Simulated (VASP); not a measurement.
# Hf7S (F-43m) in VASP: single point with PBE

Aim: the single point of Hf7S with PBE.

All numbers are computed with VASP 6.6.1; they aren't measurements. Logs are shortened: lines on timing, memory, paths and dates and some standing lists are left out, and cuts for length are marked.

## Step 1: The cell of the first run

The structure is cubic, space group F-43m (No. 216). The conventional cell has a = 9.544 Å, b = 9.544 Å, c = 9.544 Å, α = 90.00°, β = 90.00°, γ = 90.00°. Within 3.5 Å of Hf (site symmetry -43m) lie 6 Hf at 2.65 Å. Hf (site symmetry 2mm) has 5 Hf at 2.65 to 3.00 Å and 2 S at 3.38 Å within 3.5 Å. Within 4.4 Å of S (site symmetry -43m) lie 16 Hf at 3.38 to 4.13 Å.

The cell was generated, and may not be a known phase.

## Step 2: Single point, PBE

INCAR reads:

```
SYSTEM = Hf7S
PREC = Accurate
ENCUT = 500
EDIFF = 1E-6
ISMEAR = 0
SIGMA = 0.2
LREAL = .False.
LASPH = .True.
NELM = 120
ALGO = Normal
ISIF = 2
LWAVE = .False.
LCHARG = .False.
GGA = PE
NBANDS = 48
GGA_COMPAT = .False.
```

KPOINTS reads:

```
regular mesh
0
Gamma
  3 3 3
  0 0 0
```

POSCAR reads:

```
Hf7S
1.0
    0.0000000000      4.7717962192      4.7717962192
    4.7717962192      0.0000000000      4.7717962192
    4.7717962192      4.7717962192      0.0000000000
Hf S
7 1
Direct
    0.0000000000      0.0000000000      0.0000000000
    0.7225339264      0.2774660736      0.2774660736
    0.2774660736      0.7225339264      0.7225339264
    0.2774660736      0.7225339264      0.2774660736
    0.7225339264      0.2774660736      0.7225339264
    0.2774660736      0.2774660736      0.7225339264
    0.7225339264      0.7225339264      0.2774660736
    0.7500000000      0.7500000000      0.7500000000
```

Potentials or basis: VASP PAW PBE potentials, release 64 (Hf_pv, S).

Command:

```console
$ cat potpaw_PBE.64/Hf_pv/POTCAR potpaw_PBE.64/S/POTCAR > POTCAR
$ mpirun -np 1 vasp_std > vasp.out
```

OUTCAR:

```text
SYSTEM = Hf7S
   PREC = Accurate
   ENCUT = 500
   EDIFF = 1E-6
   ISMEAR = 0
   LREAL = .False.
   LASPH = .True.
   NELM = 120
   ISIF = 2
   GGA = PE

 ion  position               nearest neighbor table
   1  0.000  0.000  0.000-   2 2.65   3 2.65   4 2.65   5 2.65   6 2.65   7 2.65
   2  0.723  0.277  0.277-   1 2.65   4 3.00   5 3.00   6 3.00   7 3.00   4 3.74   6 3.74   5 3.74
                             7 3.74
   3  0.277  0.723  0.723-   1 2.65   4 3.00   5 3.00   6 3.00   7 3.00   4 3.74   6 3.74   5 3.74
                             7 3.74
   4  0.277  0.723  0.277-   1 2.65   2 3.00   3 3.00   6 3.00   7 3.00   6 3.74   3 3.74   2 3.74
                             7 3.74
   5  0.723  0.277  0.723-   1 2.65   2 3.00   3 3.00   6 3.00   7 3.00   2 3.74   6 3.74   3 3.74
                             7 3.74
   6  0.277  0.277  0.723-   1 2.65   2 3.00   3 3.00   4 3.00   5 3.00   4 3.74   3 3.74   2 3.74
                             5 3.74
   7  0.723  0.723  0.277-   1 2.65   2 3.00   3 3.00   4 3.00   5 3.00   3 3.74   2 3.74   5 3.74
                             4 3.74
   8  0.750  0.750  0.750-

  LATTYP: Found a face centered cubic cell.
 ALAT       =     9.5435924384

  Lattice vectors:

 A1 = (   0.0000000000,   4.7717962192,   4.7717962192)
 A2 = (   4.7717962192,   0.0000000000,   4.7717962192)
 A3 = (   4.7717962192,   4.7717962192,   0.0000000000)

Analysis of symmetry for initial positions (statically):
=====================================================================
 Subroutine PRICEL returns:
 Original cell was already a primitive cell.

 Routine SETGRP: Setting up the symmetry group for a
 face centered cubic supercell.

 Subroutine GETGRP returns: Found 24 space group operations
 (whereof 24 operations were pure point group operations)
 out of a pool of 48 trial point group operations.

The static configuration has the point symmetry T_d .

Analysis of symmetry for dynamics (positions and initial velocities):
=====================================================================
 Subroutine PRICEL returns:
 Original cell was already a primitive cell.

 Routine SETGRP: Setting up the symmetry group for a
 face centered cubic supercell.

 Subroutine GETGRP returns: Found 24 space group operations
 (whereof 24 operations were pure point group operations)
 out of a pool of 48 trial point group operations.

The dynamic configuration has the point symmetry T_d .

 Subroutine INISYM returns: Found 24 space group operations
 (whereof 24 operations are pure point group operations),
 and found     1 'primitive' translations

----------------------------------------------------------------------------------------

                                     Primitive cell

  volume of cell :     217.3080

  direct lattice vectors                    reciprocal lattice vectors
     0.000000000  4.771796219  4.771796219    -0.104782345  0.104782345  0.104782345
     4.771796219  0.000000000  4.771796219     0.104782345 -0.104782345  0.104782345
     4.771796219  4.771796219  0.000000000     0.104782345  0.104782345 -0.104782345

  length of vectors
     6.748338930  6.748338930  6.748338930     0.181488346  0.181488346  0.181488346

  position of ions in fractional coordinates (direct lattice)
     0.000000000  0.000000000  0.000000000
     0.722533926  0.277466074  0.277466074
     0.277466074  0.722533926  0.722533926
     0.277466074  0.722533926  0.277466074
     0.722533926  0.277466074  0.722533926
     0.277466074  0.277466074  0.722533926
     0.722533926  0.722533926  0.277466074
     0.750000000  0.750000000  0.750000000

  ion indices of the primitive-cell ions
   primitive index   ion index
                 1           1
                 2           2
                 3           3
                 4           4
                 5           5
                 6           6
                 7           7
                 8           8

----------------------------------------------------------------------------------------

 KPOINTS: regular mesh

Automatic generation of k-mesh.
 Grid dimensions read from file:
 generate k-points for:    3    3    3

 Generating k-lattice:

  Cartesian coordinates                     Fractional coordinates (reciprocal lattice)
    -0.034927448  0.034927448  0.034927448     0.333333333  0.000000000  0.000000000
     0.034927448 -0.034927448  0.034927448     0.000000000  0.333333333  0.000000000
     0.034927448  0.034927448 -0.034927448     0.000000000  0.000000000  0.333333333

  Length of vectors
     0.060496115  0.060496115  0.060496115

  Shift w.r.t. Gamma in fractional coordinates (k-lattice)
     0.000000000  0.000000000  0.000000000

 Subroutine IBZKPT returns following result:
 ===========================================

 Found      4 irreducible k-points:

 Following reciprocal coordinates:
            Coordinates               Weight
  0.000000  0.000000  0.000000      1.000000
  0.333333  0.000000  0.000000      8.000000
  0.333333  0.333333  0.000000      6.000000
 -0.333333  0.333333  0.000000     12.000000
   k-points           NKPTS =      4   k-points in BZ     NKDIM =      4   number of bands    NBANDS=     48
   number of dos      NEDOS =    301   number of ions     NIONS =      8
   total plane-waves  NPLWV = 125000
   dimension x,y,z NGX =    50 NGY =   50 NGZ =   50
   dimension x,y,z NGXF=   100 NGYF=  100 NGZF=  100
   ions per type =               7   1
   NGX,Y,Z   is equivalent  to a cutoff of  12.32, 12.32, 12.32 a.u.
   NGXF,Y,Z  is equivalent  to a cutoff of  24.64, 24.64, 24.64 a.u.
 SYSTEM =  Hf7S
   PREC   = accura    normal or accurate (medium, high low for compatibility)
   ISTART =      0    job   : 0-new  1-cont  2-samecut
   ICHARG =      2    charge: 1-file 2-atom 10-const
   ISPIN  =      1    spin polarized calculation?
   LNONCOLLINEAR =      F non collinear calculations
   LSORBIT =      F    spin-orbit coupling
   LASPH  =      T    aspherical Exc in radial PAW
   ENCUT  =  500.0 eV  36.75 Ry    6.06 a.u.  12.30 12.30 12.30*2*pi/ulx,y,z
   NELM   =    120;   NELMIN=  2; NELMDL= -5     # of ELM steps
   EDIFF  = 0.1E-05   stopping-criterion for ELM
   LREAL  =      F    real-space projection
   EDIFFG = 0.1E-04   stopping-criterion for IOM
   NSW    =      0    number of steps for IOM
   IBRION =     -1    ionic relax: 0-MD 1-quasi-New 2-CG
   NFREE  =      0    steps in history (QN), initial steepest desc. (CG)
   ISIF   =      2    stress and relaxation
   ISYM   =      2    0-nonsym 1-usesym 2-fastsym
   POTIM  = 0.5000    time-step for ionic-motion
   TEBEG  =    0.0;   TEEND  =   0.0 temperature during run
   PSTRESS=    0.0 pullay stress
   NELECT =      76.0000    total number of electrons
   NUPDOWN=      -1.0000    fix difference up-down
   EMIN   =  10.00;   EMAX   =-10.00  energy-range for DOS
   EFERMI =   0.00;   METHOD = LEGACY
   ISMEAR =     0;   SIGMA  =   0.20  broadening in eV -4-tet -1-fermi 0-gaus
   EFERMI_NEDOS =   21; number of points for ismear=-14 and -15
   IALGO  =     38    algorithm
   IMIX   =      4    mixing-type and parameters
     AMIX     =   0.40;   BMIX     =  1.00
     AMIX_MAG =   1.60;   BMIX_MAG =  1.00
  volume/ion in A,a.u.               =      27.16       183.31
  Fermi-wavevector in a.u.,A,eV,Ry     =   1.153420  2.179648 18.100887  1.330378
  Thomas-Fermi vector in A             =   2.290064
   LORBIT       =      0    0 simple, 1 ext, 2 COOP (PROOUT), +10 PAW based schemes
   GGA     = PE    functional components
   LHFCALC =     F    Hartree Fock is set to
   AEXX    =    0.0000 exact exchange contribution
   IVDW    =     0    specifies the selected vdW correction
   LEPSILON=     F    determine dielectric tensor
   LRPA    =     F    only Hartree local field effects (RPA)
 non-spin polarized calculation
 Gauss-broadening in eV      SIGMA  =   0.20
  energy-cutoff  :      500.00
  volume of cell :      217.31
 maximum number of plane-waves:      5577
 NGX is ok and might be reduce to    50

 number of electron      76.0000003 magnetization

 Free energy of the ion-electron system (eV)
  ---------------------------------------------------
  ext. energy  EPLUGINS =         0.00000000
  ---------------------------------------------------
  free energy    TOTEN  =       -64.08885975 eV

  energy without entropy =      -63.75019914  energy(sigma->0) =      -63.91952945

 E-fermi :   3.3413     XC(G=0):  -9.9786

 val. band max:        3.3378471285   @ k =  -0.3333   0.3333   0.0000
 cond. band min:       3.3442614195   @ k =   0.3333   0.3333   0.0000
 fundamental gap:      0.0064142910
 Fermi energy:         3.3413485676

 k-point     1 :       0.0000    0.0000    0.0000
  band No.  band energies     occupation
      1     -28.0114      2.00000
      2     -28.0114      2.00000
      3     -28.0114      2.00000
      4     -27.9266      2.00000
      5     -27.8274      2.00000
      6     -27.8274      2.00000
[... 40 lines left out ...]
     47       5.2723      0.00000
     48       5.2723      0.00000

 k-point     2 :       0.3333    0.0000    0.0000
  band No.  band energies     occupation
      1     -28.1199      2.00000
      2     -27.9023      2.00000
      3     -27.9023      2.00000
      4     -27.8626      2.00000
      5     -27.8060      2.00000
      6     -27.8060      2.00000
[... 40 lines left out ...]
     47       5.1468      0.00000
     48       5.1468      0.00000

 k-point     3 :       0.3333    0.3333    0.0000
  band No.  band energies     occupation
      1     -27.9962      2.00000
      2     -27.9707      2.00000
      3     -27.9707      2.00000
      4     -27.8542      2.00000
      5     -27.7987      2.00000
      6     -27.7987      2.00000
[... 40 lines left out ...]
     47       4.9111      0.00000
     48       4.9111      0.00000

 k-point     4 :      -0.3333    0.3333    0.0000
  band No.  band energies     occupation
      1     -28.0604      2.00000
      2     -27.9277      2.00000
      3     -27.8582      2.00000
      4     -27.8484      2.00000
      5     -27.8121      2.00000
      6     -27.7894      2.00000
[... 40 lines left out ...]
     47       4.8495      0.00000
     48       5.0926      0.00000

------------------------ aborting loop because EDIFF is reached ----------------------------------------

  FORCE on cell =-STRESS in cart. coord.  units (eV):
  Direction    XX          YY          ZZ          XY          YZ          ZX
  --------------------------------------------------------------------------------------
  -------------------------------------------------------------------------------------
  Total       -0.1996711     -0.1996711     -0.1996711      0.0000000      0.0000000      0.0000000
  in kB       -1.4721435     -1.4721435     -1.4721435      0.0000000      0.0000000      0.0000000
  external PRESSURE =      -1.4721435 kB  Pullay stress =       0.0000000 kB

 VOLUME and BASIS-vectors are now :
 -----------------------------------------------------------------------------
  energy-cutoff  :      500.00
  volume of cell :      217.31
      direct lattice vectors                 reciprocal lattice vectors
     0.000000000  4.771796219  4.771796219    -0.104782345  0.104782345  0.104782345
     4.771796219  0.000000000  4.771796219     0.104782345 -0.104782345  0.104782345
     4.771796219  4.771796219  0.000000000     0.104782345  0.104782345 -0.104782345

 POSITION                                       TOTAL-FORCE (eV/Angst)
 -----------------------------------------------------------------------------------
      0.00000      0.00000      0.00000         0.000000      0.000000      0.000000
      2.64802      4.77180      4.77180         0.023701      0.000000      0.000000
      6.89557      4.77180      4.77180        -0.023701      0.000000      0.000000
      4.77180      2.64802      4.77180         0.000000      0.023701      0.000000
      4.77180      6.89557      4.77180         0.000000     -0.023701      0.000000
      4.77180      4.77180      2.64802         0.000000      0.000000      0.023701
      4.77180      4.77180      6.89557         0.000000      0.000000     -0.023701
      7.15769      7.15769      7.15769         0.000000      0.000000      0.000000
 -----------------------------------------------------------------------------------
    total drift:                               -0.000000     -0.000000      0.000000

  FREE ENERGIE OF THE ION-ELECTRON SYSTEM (eV)
  ---------------------------------------------------
  free  energy   TOTEN  =       -64.0888597527 eV

  energy  without entropy=      -63.7501991404  energy(sigma->0) =      -63.91952945
```

It took 50 s on 1 thread of Intel Xeon 8481C, shared host; peak memory 0.34 GiB.

What came out:

* Free energy: -64.0889 eV
* Pressure: -0.1 GPa
* Largest force: 0.024 eV/Å
* Band gap on the k mesh: zero (bands 38 and 39 overlap by 0.09 eV)

Forces on the atoms (eV/Å):
```
Hf   0.000  0.000  0.000
Hf   0.024  0.000  0.000
Hf  -0.024  0.000  0.000
Hf   0.000  0.024  0.000
Hf   0.000 -0.024  0.000
Hf   0.000  0.000  0.024
Hf   0.000  0.000 -0.024
S    0.000  0.000  0.000
```

Levels at points of the mesh, in eV from the Fermi level:
```
           k point  band 34  band 35  band 36  band 37  band 38  band 39  band 40  band 41
(0.00, 0.00, 0.00)    -1.71    -1.71    -0.56     0.02     0.09     0.09     0.83     0.83
```

Caveat: the k points lie up to 0.38 Å⁻¹ apart; spin-orbit coupling is left out, which moves the levels of the heavy elements.
